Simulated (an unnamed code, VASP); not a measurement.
## PbF2: VASP beside the unnamed code

```
CELL_PARAMETERS angstrom
0.00000 2.96985 2.96985
2.96985 0.00000 2.96985
2.96985 2.96985 0.00000
ATOMIC_POSITIONS crystal
Pb 0.00000 0.00000 0.00000
F 0.23948 0.23948 0.26052
F 0.73948 0.73948 0.76052
```

Change from the starting cell: all F atoms moved +0.062 Å, as atom 2 towards its neighbour atom 3 (F) at 2.970 Å.

Alike in both runs: task single point; functional LDA; k mesh 8 × 8 × 8; occupations gaussian, width 0.05 eV; no spin polarisation.

```csv
,VASP,unnamed code
version,VASP 6.6.1,unnamed code
potentials or method,"VASP PAW LDA potentials, release 64 (Pb_d, F)","scalar-relativistic, plane waves, PAW"
plane-wave cutoff (eV),520,420
valence electrons in the cell,28,28
```

|  | VASP | unnamed code | unnamed code less VASP |
| --- | --- | --- | --- |
| gap on the k mesh at the Fermi level (eV) | 4.22 | 4.26 | +0.042 |
| least direct gap on the mesh (eV) | 4.38 | 4.42 | +0.041 |
| pressure (GPa) | -4.9 | -4.8 | +0.01 |
| rms of the force components (eV/Å) | 0.023 | 0.021 | -0.0018 |

LDA's correlation is that of Perdew and Zunger in VASP and of Perdew and Wang (1992) in the unnamed code. Atom by atom the forces differ by 0.002 eV/Å (rms over components).

Neither program's run includes spin-orbit coupling.
